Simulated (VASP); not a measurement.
# SiC (F-43m) in VASP: further runs

The runs below take SiC through single point, with PBEsol.

Program: VASP 6.6.1. These are calculated values, not measurements. Logs are shortened: lines on timing, memory, paths and dates and some standing lists are left out, and cuts for length are marked.

## Step 1: The cell of the first run

The structure is cubic, space group F-43m (No. 216). The conventional cell has a = 4.386 Å, b = 4.386 Å, c = 4.386 Å, α = 90.00°, β = 90.00°, γ = 90.00°. Within 2.5 Å of Si (site symmetry -43m) lie 4 C at 1.90 Å. C (site symmetry -43m) has 4 Si at 1.90 Å within 2.5 Å.

## Step 2: Single point, PBEsol (10.54 Å³/atom)

Input file INCAR:

```
SYSTEM = SiC
PREC     = Accurate       ! precision mode
ENCUT    = 600            ! plane-wave cutoff, eV
EDIFF    = 1E-6           ! SCF threshold, eV
ISMEAR   = 0              ! smearing method
SIGMA    = 0.01           ! smearing width, eV
LREAL    = .FALSE.        ! projectors in reciprocal space
LASPH    = .TRUE.         ! aspherical terms in the spheres
NELM     = 120            ! most SCF steps
ALGO     = Normal         ! electronic algorithm
ISIF     = 2              ! what is computed and relaxed
LWAVE    = .FALSE.        ! write WAVECAR
LCHARG   = .FALSE.        ! write CHGCAR
GGA      = PS             ! functional
NBANDS   = 11             ! bands
GGA_COMPAT= .FALSE.
```

Input file KPOINTS:

```
Automatic mesh
0
G
  10 10 10
  0 0 0
```

Input file POSCAR:

```
SiC
1.0
    0.0000000000      2.1928473769      2.1928473769
    2.1928473769      0.0000000000      2.1928473769
    2.1928473769      2.1928473769      0.0000000000
Si C
1 1
Direct
    0.0000000000      0.0000000000      0.0000000000
    0.2500000000      0.2500000000      0.2500000000
```

Potentials or basis: VASP PAW PBE potentials, release 64 (Si, C).

The run is started by

```bash
$ cat potpaw_PBE.64/Si/POTCAR potpaw_PBE.64/C/POTCAR > POTCAR
$ mpirun -np 1 vasp_std > vasp.out
```

OUTCAR:

```text
SYSTEM = SiC
   PREC = Accurate
   ENCUT = 600
   EDIFF = 1E-6
   ISMEAR = 0
   LREAL = .FALSE.
   LASPH = .TRUE.
   NELM = 120
   ISIF = 2
   GGA = PS

 ion  position               nearest neighbor table
   1  0.000  0.000  0.000-   2 1.90   2 1.90   2 1.90   2 1.90
   2  0.250  0.250  0.250-   1 1.90   1 1.90   1 1.90   1 1.90

  LATTYP: Found a face centered cubic cell.
 ALAT       =     4.3856947538

  Lattice vectors:

 A1 = (   0.0000000000,   2.1928473769,   2.1928473769)
 A2 = (   2.1928473769,   0.0000000000,   2.1928473769)
 A3 = (   2.1928473769,   2.1928473769,   0.0000000000)

Analysis of symmetry for initial positions (statically):
=====================================================================
 Subroutine PRICEL returns:
 Original cell was already a primitive cell.

 Routine SETGRP: Setting up the symmetry group for a
 face centered cubic supercell.

 Subroutine GETGRP returns: Found 24 space group operations
 (whereof 24 operations were pure point group operations)
 out of a pool of 48 trial point group operations.

The static configuration has the point symmetry T_d .

Analysis of symmetry for dynamics (positions and initial velocities):
=====================================================================
 Subroutine PRICEL returns:
 Original cell was already a primitive cell.

 Routine SETGRP: Setting up the symmetry group for a
 face centered cubic supercell.

 Subroutine GETGRP returns: Found 24 space group operations
 (whereof 24 operations were pure point group operations)
 out of a pool of 48 trial point group operations.

The dynamic configuration has the point symmetry T_d .

 Subroutine INISYM returns: Found 24 space group operations
 (whereof 24 operations are pure point group operations),
 and found     1 'primitive' translations

----------------------------------------------------------------------------------------

                                     Primitive cell

  volume of cell :      21.0890

  direct lattice vectors                    reciprocal lattice vectors
     0.000000000  2.192847377  2.192847377    -0.228014045  0.228014045  0.228014045
     2.192847377  0.000000000  2.192847377     0.228014045 -0.228014045  0.228014045
     2.192847377  2.192847377  0.000000000     0.228014045  0.228014045 -0.228014045

  length of vectors
     3.101154501  3.101154501  3.101154501     0.394931910  0.394931910  0.394931910

  position of ions in fractional coordinates (direct lattice)
     0.000000000  0.000000000  0.000000000
     0.250000000  0.250000000  0.250000000

  ion indices of the primitive-cell ions
   primitive index   ion index
                 1           1
                 2           2

----------------------------------------------------------------------------------------

 KPOINTS: Automatic mesh

Automatic generation of k-mesh.
 Grid dimensions read from file:
 generate k-points for:   10   10   10

 Generating k-lattice:

  Cartesian coordinates                     Fractional coordinates (reciprocal lattice)
    -0.022801404  0.022801404  0.022801404     0.100000000  0.000000000  0.000000000
     0.022801404 -0.022801404  0.022801404     0.000000000  0.100000000  0.000000000
     0.022801404  0.022801404 -0.022801404     0.000000000  0.000000000  0.100000000

  Length of vectors
     0.039493191  0.039493191  0.039493191

  Shift w.r.t. Gamma in fractional coordinates (k-lattice)
     0.000000000  0.000000000  0.000000000

 Subroutine IBZKPT returns following result:
 ===========================================

 Found     47 irreducible k-points:

 Following reciprocal coordinates:
            Coordinates               Weight
  0.000000  0.000000  0.000000      1.000000
  0.100000  0.000000  0.000000      8.000000
  0.200000  0.000000  0.000000      8.000000
  0.300000  0.000000  0.000000      8.000000
  0.400000  0.000000  0.000000      8.000000
  0.500000  0.000000  0.000000      4.000000
[... 16 lines left out ...]
  0.300000  0.300000  0.000000      6.000000
  0.400000  0.300000  0.000000     24.000000
 [... further k-points ...]
   k-points           NKPTS =     47   k-points in BZ     NKDIM =     47   number of bands    NBANDS=     11
   number of dos      NEDOS =    301   number of ions     NIONS =      2
   total plane-waves  NPLWV =  21952
   dimension x,y,z NGX =    28 NGY =   28 NGZ =   28
   dimension x,y,z NGXF=    56 NGYF=   56 NGZF=   56
   ions per type =               1   1
   NGX,Y,Z   is equivalent  to a cutoff of  15.01, 15.01, 15.01 a.u.
   NGXF,Y,Z  is equivalent  to a cutoff of  30.02, 30.02, 30.02 a.u.
 SYSTEM =  SiC
   PREC   = accura    normal or accurate (medium, high low for compatibility)
   ISTART =      0    job   : 0-new  1-cont  2-samecut
   ICHARG =      2    charge: 1-file 2-atom 10-const
   ISPIN  =      1    spin polarized calculation?
   LNONCOLLINEAR =      F non collinear calculations
   LSORBIT =      F    spin-orbit coupling
   LASPH  =      T    aspherical Exc in radial PAW
   ENCUT  =  600.0 eV  44.10 Ry    6.64 a.u.   6.19  6.19  6.19*2*pi/ulx,y,z
   NELM   =    120;   NELMIN=  2; NELMDL= -5     # of ELM steps
   EDIFF  = 0.1E-05   stopping-criterion for ELM
   LREAL  =      F    real-space projection
   EDIFFG = 0.1E-04   stopping-criterion for IOM
   NSW    =      0    number of steps for IOM
   IBRION =     -1    ionic relax: 0-MD 1-quasi-New 2-CG
   NFREE  =      0    steps in history (QN), initial steepest desc. (CG)
   ISIF   =      2    stress and relaxation
   ISYM   =      2    0-nonsym 1-usesym 2-fastsym
   POTIM  = 0.5000    time-step for ionic-motion
   TEBEG  =    0.0;   TEEND  =   0.0 temperature during run
   PSTRESS=    0.0 pullay stress
   NELECT =       8.0000    total number of electrons
   NUPDOWN=      -1.0000    fix difference up-down
   EMIN   =  10.00;   EMAX   =-10.00  energy-range for DOS
   EFERMI =   0.00;   METHOD = LEGACY
   ISMEAR =     0;   SIGMA  =   0.01  broadening in eV -4-tet -1-fermi 0-gaus
   EFERMI_NEDOS =   21; number of points for ismear=-14 and -15
   IALGO  =     38    algorithm
   IMIX   =      4    mixing-type and parameters
     AMIX     =   0.40;   BMIX     =  1.00
     AMIX_MAG =   1.60;   BMIX_MAG =  1.00
  volume/ion in A,a.u.               =      10.54        71.16
  Fermi-wavevector in a.u.,A,eV,Ry     =   1.185095  2.239504 19.108698  1.404450
  Thomas-Fermi vector in A             =   2.321296
   LORBIT       =      0    0 simple, 1 ext, 2 COOP (PROOUT), +10 PAW based schemes
   GGA     = PS    functional components
   LHFCALC =     F    Hartree Fock is set to
   AEXX    =    0.0000 exact exchange contribution
   IVDW    =     0    specifies the selected vdW correction
   LEPSILON=     F    determine dielectric tensor
   LRPA    =     F    only Hartree local field effects (RPA)
 non-spin polarized calculation
 Gauss-broadening in eV      SIGMA  =   0.01
  energy-cutoff  :      600.00
  volume of cell :       21.09
 maximum number of plane-waves:       725
 NGX is ok and might be reduce to    28

 number of electron       8.0000000 magnetization

 Free energy of the ion-electron system (eV)
  ---------------------------------------------------
  ext. energy  EPLUGINS =         0.00000000
  ---------------------------------------------------
  free energy    TOTEN  =       -15.91146725 eV

  energy without entropy =      -15.91146725  energy(sigma->0) =      -15.91146725

 E-fermi :   7.8992     XC(G=0): -11.4232

 val. band max:        7.8438683336   @ k =   0.0000   0.0000   0.0000
 cond. band min:       9.0951099812   @ k =   0.5000   0.5000   0.0000
 fundamental gap:      1.2512416476
 Fermi energy:         7.8992080490

 k-point     1 :       0.0000    0.0000    0.0000
  band No.  band energies     occupation
      1      -7.4313      2.00000
      2       7.8439      2.00000
      3       7.8439      2.00000
      4       7.8439      2.00000
      5      13.8103      0.00000
      6      14.9575      0.00000
      7      14.9575      0.00000
      8      14.9575      0.00000
      9      22.1904      0.00000
     10      22.1904      0.00000
     11      23.8150      0.00000

 k-point     2 :       0.1000    0.0000    0.0000
  band No.  band energies     occupation
      1      -7.2381      2.00000
      2       6.8311      2.00000
      3       7.7096      2.00000
      4       7.7096      2.00000
      5      14.0900      0.00000
      6      15.1991      0.00000
      7      15.1991      0.00000
      8      15.2122      0.00000
      9      21.2301      0.00000
     10      21.2301      0.00000
     11      23.7411      0.00000

 k-point     3 :       0.2000    0.0000    0.0000
  band No.  band energies     occupation
      1      -6.6668      2.00000
      2       4.7185      2.00000
      3       7.4022      2.00000
      4       7.4022      2.00000
      5      13.8165      0.00000
      6      15.5600      0.00000
      7      15.5600      0.00000
      8      16.3871      0.00000
      9      20.5603      0.00000
     10      20.5603      0.00000
     11      22.8764      0.00000

 k-point     4 :       0.3000    0.0000    0.0000
  band No.  band energies     occupation
      1      -5.7525      2.00000
      2       2.4222      2.00000
      3       7.0865      2.00000
      4       7.0865      2.00000
      5      13.4087      0.00000
      6      15.4367      0.00000
      7      15.4367      0.00000
      8      17.3556      0.00000
      9      21.3545      0.00000
     10      21.3545      0.00000
     11      22.5936      0.00000

 k-point     5 :       0.4000    0.0000    0.0000
  band No.  band energies     occupation
      1      -4.6203      2.00000
      2       0.3848      2.00000
      3       6.8682      2.00000
      4       6.8682      2.00000
      5      13.1385      0.00000
      6      15.0719      0.00000
      7      15.0719      0.00000
      8      17.6477      0.00000
      9      23.1641      0.00000
     10      23.2408      0.00000
     11      23.2408      0.00000
[... 211 lines left out ...]
 k-point    21 :      -0.3000    0.2000    0.0000
  band No.  band energies     occupation
      1      -4.3963      2.00000
      2       1.4561      2.00000
      3       4.0394      2.00000
      4       6.6732      2.00000
      5      13.2690      0.00000
      6      15.8650      0.00000
      7      16.4112      0.00000
      8      17.8815      0.00000
      9      20.3782      0.00000
     10      22.9708      0.00000
     11      26.5458      0.00000

 k-point    22 :      -0.2000    0.2000    0.0000
  band No.  band energies     occupation
      1      -5.4457      2.00000
      2       3.0577      2.00000
      3       4.6276      2.00000
      4       7.1944      2.00000
      5      14.2267      0.00000
      6      15.6152      0.00000
      7      16.0287      0.00000
      8      16.7686      0.00000
      9      19.1976      0.00000
     10      22.9493      0.00000
     11      26.6761      0.00000

 k-point    23 :       0.3000    0.3000    0.0000
  band No.  band energies     occupation
      1      -5.1826      2.00000
      2       3.4919      2.00000
      3       5.4883      2.00000
      4       5.4883      2.00000
      5      10.8702      0.00000
      6      13.2684      0.00000
      7      19.1300      0.00000
      8      19.1300      0.00000
      9      19.9515      0.00000
     10      24.7366      0.00000
     11      29.2024      0.00000

 k-point    24 :       0.4000    0.3000    0.0000
  band No.  band energies     occupation
      1      -4.3217      2.00000
      2       2.2790      2.00000
      3       4.6981      2.00000
      4       5.2276      2.00000
      5      10.5862      0.00000
      6      13.2782      0.00000
      7      19.1947      0.00000
      8      19.5284      0.00000
      9      21.2996      0.00000
     10      25.6840      0.00000
     11      28.7189      0.00000

 [... further k-points ...]
[... 5 lines left out ...]
  --------------------------------------------------------------------------------------
  -------------------------------------------------------------------------------------
  Total       -0.5283190     -0.5283190     -0.5283190     -0.0000000      0.0000000     -0.0000000
  in kB      -40.1376203    -40.1376203    -40.1376203     -0.0000000      0.0000000     -0.0000000
  external PRESSURE =     -40.1376203 kB  Pullay stress =       0.0000000 kB

 VOLUME and BASIS-vectors are now :
 -----------------------------------------------------------------------------
  energy-cutoff  :      600.00
  volume of cell :       21.09
      direct lattice vectors                 reciprocal lattice vectors
     0.000000000  2.192847377  2.192847377    -0.228014045  0.228014045  0.228014045
     2.192847377  0.000000000  2.192847377     0.228014045 -0.228014045  0.228014045
     2.192847377  2.192847377  0.000000000     0.228014045  0.228014045 -0.228014045

 POSITION                                       TOTAL-FORCE (eV/Angst)
 -----------------------------------------------------------------------------------
      0.00000      0.00000      0.00000        -0.000000      0.000000      0.000000
      1.09642      1.09642      1.09642         0.000000     -0.000000     -0.000000
 -----------------------------------------------------------------------------------
    total drift:                               -0.000000     -0.000000     -0.000000

  FREE ENERGIE OF THE ION-ELECTRON SYSTEM (eV)
  ---------------------------------------------------
  free  energy   TOTEN  =       -15.9114672473 eV

  energy  without entropy=      -15.9114672473  energy(sigma->0) =      -15.91146725
```

Wall time 13 s (1 thread of Intel Xeon Platinum 8259CL at 2.50GHz (Skylake/Cascade Lake), shared host); peak memory 0.15 GiB.

Results:

```yaml
Free_energy: -15.9115 eV
Pressure: -4.0 GPa
Band_gap_on_the_k_mesh: 1.25 eV (least direct gap 4.42 eV)
```

Caveat: the cell stands under tension; the PAW data sets were made with another functional, which shifts forces and pressure a little. A k mesh can miss the band edges.

(Part 1 of 2 ends here.)
